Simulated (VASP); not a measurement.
# GaAs (F-43m) in VASP: single point with LDA

Aim: the single point of GaAs with LDA.

Program: VASP 6.6.1. These are calculated values, not measurements. Logs are shortened: lines on timing, memory, paths and dates and some standing lists are left out, and cuts for length are marked.

**The experiment to reproduce.**

From “Evidence of valence band perturbations in GaAsN/GaAs(001): A combined variable-angle spectroscopic ellipsometry and modulated photoreflectance investigation”, 2008, arxiv:0805.2212, for a bulk crystal of GaAs at 300 K: band gap 1.412 ± 0.01 eV (direct).

The results are compared with them further down.

**1. The cell of the first run**

The structure is cubic, space group F-43m (No. 216). The conventional cell has a = 5.603 Å, b = 5.603 Å, c = 5.603 Å, α = 90.00°, β = 90.00°, γ = 90.00°. Within 3.2 Å of Ga (site symmetry -43m) lie 4 As at 2.43 Å. As (site symmetry -43m) has 4 Ga at 2.43 Å within 3.2 Å.

**2. Single point, LDA**

Input file INCAR:

```
SYSTEM = GaAs
PREC = Accurate ; ENCUT = 500
EDIFF = 1E-6 ; ISMEAR = 0
SIGMA = 0.01 ; LREAL = .FALSE.
LASPH = .TRUE. ; NELM = 120
ALGO = Normal ; ISIF = 2
LWAVE = .FALSE. ; LCHARG = .FALSE.
NBANDS = 16 ; GGA_COMPAT = .FALSE.
```

Input file KPOINTS:

```
regular mesh
0
G
  12 12 12
  0 0 0
```

Input file POSCAR:

```
GaAs
1.0
    0.0000000000      2.8014019344      2.8014019344
    2.8014019344      0.0000000000      2.8014019344
    2.8014019344      2.8014019344      0.0000000000
Ga As
1 1
Direct
    0.0000000000      0.0000000000      0.0000000000
    0.2500000000      0.2500000000      0.2500000000
```

Potentials or basis: VASP PAW LDA potentials, release 64 (Ga_d, As).

On the command line:

```
$ cat potpaw_LDA.64/Ga_d/POTCAR potpaw_LDA.64/As/POTCAR > POTCAR
$ mpirun -np 1 vasp_std > vasp.out
```

OUTCAR:

```text
SYSTEM = GaAs
   PREC = Accurate
   ENCUT = 500
   EDIFF = 1E-6
   ISMEAR = 0
   LREAL = .FALSE.
   LASPH = .TRUE.
   NELM = 120
   ISIF = 2

 ion  position               nearest neighbor table
   1  0.000  0.000  0.000-   2 2.43   2 2.43   2 2.43   2 2.43
   2  0.250  0.250  0.250-   1 2.43   1 2.43   1 2.43   1 2.43

  LATTYP: Found a face centered cubic cell.
 ALAT       =     5.6028038688

  Lattice vectors:

 A1 = (   0.0000000000,   2.8014019344,   2.8014019344)
 A2 = (   2.8014019344,   0.0000000000,   2.8014019344)
 A3 = (   2.8014019344,   2.8014019344,   0.0000000000)

Analysis of symmetry for initial positions (statically):
=====================================================================
 Subroutine PRICEL returns:
 Original cell was already a primitive cell.

 Routine SETGRP: Setting up the symmetry group for a
 face centered cubic supercell.

 Subroutine GETGRP returns: Found 24 space group operations
 (whereof 24 operations were pure point group operations)
 out of a pool of 48 trial point group operations.

The static configuration has the point symmetry T_d .

Analysis of symmetry for dynamics (positions and initial velocities):
=====================================================================
 Subroutine PRICEL returns:
 Original cell was already a primitive cell.

 Routine SETGRP: Setting up the symmetry group for a
 face centered cubic supercell.

 Subroutine GETGRP returns: Found 24 space group operations
 (whereof 24 operations were pure point group operations)
 out of a pool of 48 trial point group operations.

The dynamic configuration has the point symmetry T_d .

 Subroutine INISYM returns: Found 24 space group operations
 (whereof 24 operations are pure point group operations),
 and found     1 'primitive' translations

----------------------------------------------------------------------------------------

                                     Primitive cell

  volume of cell :      43.9700

  direct lattice vectors                    reciprocal lattice vectors
     0.000000000  2.801401934  2.801401934    -0.178482064  0.178482064  0.178482064
     2.801401934  0.000000000  2.801401934     0.178482064 -0.178482064  0.178482064
     2.801401934  2.801401934  0.000000000     0.178482064  0.178482064 -0.178482064

  length of vectors
     3.961780609  3.961780609  3.961780609     0.309140003  0.309140003  0.309140003

  position of ions in fractional coordinates (direct lattice)
     0.000000000  0.000000000  0.000000000
     0.250000000  0.250000000  0.250000000

  ion indices of the primitive-cell ions
   primitive index   ion index
                 1           1
                 2           2

----------------------------------------------------------------------------------------

 KPOINTS: regular mesh

Automatic generation of k-mesh.
 Grid dimensions read from file:
 generate k-points for:   12   12   12

 Generating k-lattice:

  Cartesian coordinates                     Fractional coordinates (reciprocal lattice)
    -0.014873505  0.014873505  0.014873505     0.083333333  0.000000000  0.000000000
     0.014873505 -0.014873505  0.014873505     0.000000000  0.083333333  0.000000000
     0.014873505  0.014873505 -0.014873505     0.000000000  0.000000000  0.083333333

  Length of vectors
     0.025761667  0.025761667  0.025761667

  Shift w.r.t. Gamma in fractional coordinates (k-lattice)
     0.000000000  0.000000000  0.000000000

 Subroutine IBZKPT returns following result:
 ===========================================

 Found     72 irreducible k-points:

 Following reciprocal coordinates:
            Coordinates               Weight
  0.000000  0.000000  0.000000      1.000000
  0.083333  0.000000  0.000000      8.000000
  0.166667  0.000000  0.000000      8.000000
  0.250000  0.000000  0.000000      8.000000
  0.333333  0.000000  0.000000      8.000000
  0.416667  0.000000  0.000000      8.000000
[... 16 lines left out ...]
  0.500000  0.166667  0.000000     24.000000
 -0.416667  0.166667  0.000000     24.000000
 [... further k-points ...]
   k-points           NKPTS =     72   k-points in BZ     NKDIM =     72   number of bands    NBANDS=     16
   number of dos      NEDOS =    301   number of ions     NIONS =      2
   total plane-waves  NPLWV =  27000
   dimension x,y,z NGX =    30 NGY =   30 NGZ =   30
   dimension x,y,z NGXF=    60 NGYF=   60 NGZF=   60
   ions per type =               1   1
   NGX,Y,Z   is equivalent  to a cutoff of  12.59, 12.59, 12.59 a.u.
   NGXF,Y,Z  is equivalent  to a cutoff of  25.18, 25.18, 25.18 a.u.
 SYSTEM =  GaAs
   PREC   = accura    normal or accurate (medium, high low for compatibility)
   ISTART =      0    job   : 0-new  1-cont  2-samecut
   ICHARG =      2    charge: 1-file 2-atom 10-const
   ISPIN  =      1    spin polarized calculation?
   LNONCOLLINEAR =      F non collinear calculations
   LSORBIT =      F    spin-orbit coupling
   LASPH  =      T    aspherical Exc in radial PAW
   ENCUT  =  500.0 eV  36.75 Ry    6.06 a.u.   7.22  7.22  7.22*2*pi/ulx,y,z
   NELM   =    120;   NELMIN=  2; NELMDL= -5     # of ELM steps
   EDIFF  = 0.1E-05   stopping-criterion for ELM
   LREAL  =      F    real-space projection
   EDIFFG = 0.1E-04   stopping-criterion for IOM
   NSW    =      0    number of steps for IOM
   IBRION =     -1    ionic relax: 0-MD 1-quasi-New 2-CG
   NFREE  =      0    steps in history (QN), initial steepest desc. (CG)
   ISIF   =      2    stress and relaxation
   ISYM   =      2    0-nonsym 1-usesym 2-fastsym
   POTIM  = 0.5000    time-step for ionic-motion
   TEBEG  =    0.0;   TEEND  =   0.0 temperature during run
   PSTRESS=    0.0 pullay stress
   NELECT =      18.0000    total number of electrons
   NUPDOWN=      -1.0000    fix difference up-down
   EMIN   =  10.00;   EMAX   =-10.00  energy-range for DOS
   EFERMI =   0.00;   METHOD = LEGACY
   ISMEAR =     0;   SIGMA  =   0.01  broadening in eV -4-tet -1-fermi 0-gaus
   EFERMI_NEDOS =   21; number of points for ismear=-14 and -15
   IALGO  =     38    algorithm
   IMIX   =      4    mixing-type and parameters
     AMIX     =   0.40;   BMIX     =  1.00
     AMIX_MAG =   1.60;   BMIX_MAG =  1.00
  volume/ion in A,a.u.               =      21.98       148.36
  Fermi-wavevector in a.u.,A,eV,Ry     =   1.215571  2.297096 20.104135  1.477612
  Thomas-Fermi vector in A             =   2.350953
   LORBIT       =      0    0 simple, 1 ext, 2 COOP (PROOUT), +10 PAW based schemes
   GGA     = CA    functional components
   LHFCALC =     F    Hartree Fock is set to
   AEXX    =    0.0000 exact exchange contribution
   IVDW    =     0    specifies the selected vdW correction
   LEPSILON=     F    determine dielectric tensor
   LRPA    =     F    only Hartree local field effects (RPA)
 non-spin polarized calculation
 Gauss-broadening in eV      SIGMA  =   0.01
  energy-cutoff  :      500.00
  volume of cell :       43.97
 maximum number of plane-waves:      1139
 NGX is ok and might be reduce to    30

 number of electron      18.0000013 magnetization

 Free energy of the ion-electron system (eV)
  ---------------------------------------------------
  ext. energy  EPLUGINS =         0.00000000
  ---------------------------------------------------
  free energy    TOTEN  =        -9.64194251 eV

  energy without entropy =       -9.64194251  energy(sigma->0) =       -9.64194251

 E-fermi :   4.1159     XC(G=0): -10.0327

 val. band max:        4.0625730302   @ k =   0.0000   0.0000   0.0000
 cond. band min:       4.6003241555   @ k =   0.0000   0.0000   0.0000
 fundamental gap:      0.5377511254
 Fermi energy:         4.1159270348

 k-point     1 :       0.0000    0.0000    0.0000
  band No.  band energies     occupation
      1     -10.9160      2.00000
      2     -10.9160      2.00000
      3     -10.9160      2.00000
      4     -10.8311      2.00000
      5     -10.8311      2.00000
      6      -8.8995      2.00000
[... 8 lines left out ...]
     15      14.3025      0.00000
     16      14.3025      0.00000

 k-point     2 :       0.0833    0.0000    0.0000
  band No.  band energies     occupation
      1     -10.9229      2.00000
      2     -10.9142      2.00000
      3     -10.9142      2.00000
      4     -10.8312      2.00000
      5     -10.8312      2.00000
      6      -8.8145      2.00000
[... 8 lines left out ...]
     15      13.7063      0.00000
     16      13.7063      0.00000

 k-point     3 :       0.1667    0.0000    0.0000
  band No.  band energies     occupation
      1     -10.9405      2.00000
      2     -10.9096      2.00000
      3     -10.9096      2.00000
      4     -10.8313      2.00000
      5     -10.8313      2.00000
      6      -8.5667      2.00000
[... 8 lines left out ...]
     15      13.1303      0.00000
     16      13.1303      0.00000

 k-point     4 :       0.2500    0.0000    0.0000
  band No.  band energies     occupation
      1     -10.9627      2.00000
      2     -10.9039      2.00000
      3     -10.9039      2.00000
      4     -10.8308      2.00000
      5     -10.8308      2.00000
      6      -8.1796      2.00000
[... 8 lines left out ...]
     15      13.1121      0.00000
     16      13.1121      0.00000
[... 324 lines left out ...]
 k-point    22 :       0.4167    0.1667    0.0000
  band No.  band energies     occupation
      1     -10.9991      2.00000
      2     -10.8917      2.00000
      3     -10.8876      2.00000
      4     -10.8385      2.00000
      5     -10.8245      2.00000
      6      -7.2917      2.00000
[... 8 lines left out ...]
     15      15.0356      0.00000
     16      15.9511      0.00000

 k-point    23 :       0.5000    0.1667    0.0000
  band No.  band energies     occupation
      1     -11.0062      2.00000
      2     -10.8909      2.00000
      3     -10.8863      2.00000
      4     -10.8353      2.00000
      5     -10.8255      2.00000
      6      -6.9157      2.00000
[... 8 lines left out ...]
     15      15.6427      0.00000
     16      16.0429      0.00000

 k-point    24 :      -0.4167    0.1667    0.0000
  band No.  band energies     occupation
      1     -11.0063      2.00000
      2     -10.8911      2.00000
      3     -10.8872      2.00000
      4     -10.8321      2.00000
      5     -10.8282      2.00000
      6      -6.8540      2.00000
[... 8 lines left out ...]
     15      14.4924      0.00000
     16      15.1682      0.00000

 [... further k-points ...]

------------------------ aborting loop because EDIFF is reached ----------------------------------------

  FORCE on cell =-STRESS in cart. coord.  units (eV):
  Direction    XX          YY          ZZ          XY          YZ          ZX
  --------------------------------------------------------------------------------------
  -------------------------------------------------------------------------------------
  Total        0.0913802      0.0913802      0.0913802      0.0000000      0.0000000     -0.0000000
  in kB        3.3297110      3.3297110      3.3297110      0.0000000      0.0000000     -0.0000000
  external PRESSURE =       3.3297110 kB  Pullay stress =       0.0000000 kB

 VOLUME and BASIS-vectors are now :
 -----------------------------------------------------------------------------
  energy-cutoff  :      500.00
  volume of cell :       43.97
      direct lattice vectors                 reciprocal lattice vectors
     0.000000000  2.801401934  2.801401934    -0.178482064  0.178482064  0.178482064
     2.801401934  0.000000000  2.801401934     0.178482064 -0.178482064  0.178482064
     2.801401934  2.801401934  0.000000000     0.178482064  0.178482064 -0.178482064

 POSITION                                       TOTAL-FORCE (eV/Angst)
 -----------------------------------------------------------------------------------
      0.00000      0.00000      0.00000        -0.000000      0.000000     -0.000000
      1.40070      1.40070      1.40070         0.000000     -0.000000      0.000000
 -----------------------------------------------------------------------------------
    total drift:                               -0.000000     -0.000000     -0.000000

  FREE ENERGIE OF THE ION-ELECTRON SYSTEM (eV)
  ---------------------------------------------------
  free  energy   TOTEN  =        -9.6419425059 eV

  energy  without entropy=       -9.6419425059  energy(sigma->0) =       -9.64194251
```

It took 63 s on 1 thread of Intel Xeon 8481C, shared host; peak memory 0.18 GiB.

Results:

```
Free energy            : -9.6419 eV
Pressure               : 0.3 GPa
Band gap on the k mesh : 0.54 eV
```

Levels at points of the mesh, in eV from the valence-band top:
```tsv
k point	band 6	band 7	band 8	band 9	band 10	band 11	band 12	band 13
(0.00, 0.00, 0.00)	-12.96	0.00	0.00	0.00	0.54	3.68	3.68	3.68
(0.50, 0.00, 0.00)	-11.11	-6.84	-1.19	-1.19	0.94	4.59	4.59	7.59
(0.50, 0.50, 0.00)	-10.34	-7.00	-2.79	-2.79	1.29	1.54	10.26	10.26
```

Caveat: semilocal functionals underestimate gaps, and a narrow one can read as zero.

**3. Against experiment**

Step 2. Measured gap of GaAs: 1.412 eV (direct; 300 K; “Evidence of valence band perturbations in GaAsN/GaAs(001): A combined variable-angle spectroscopic ellipsometry and modulated photoreflectance investigation”, 2008, arxiv:0805.2212). This calculation gives 0.54 eV (-0.87 eV). 3 values of this kind are on record (1.412 to 1.51 eV); this one was drawn at random among those near their median, those with a stated uncertainty first. Spin-orbit coupling on As, Ga is left out. The value is that of LDA on a finite k mesh, which can miss the band edges, without temperature or zero-point motion. Semilocal functionals fall short of measured gaps as a rule.
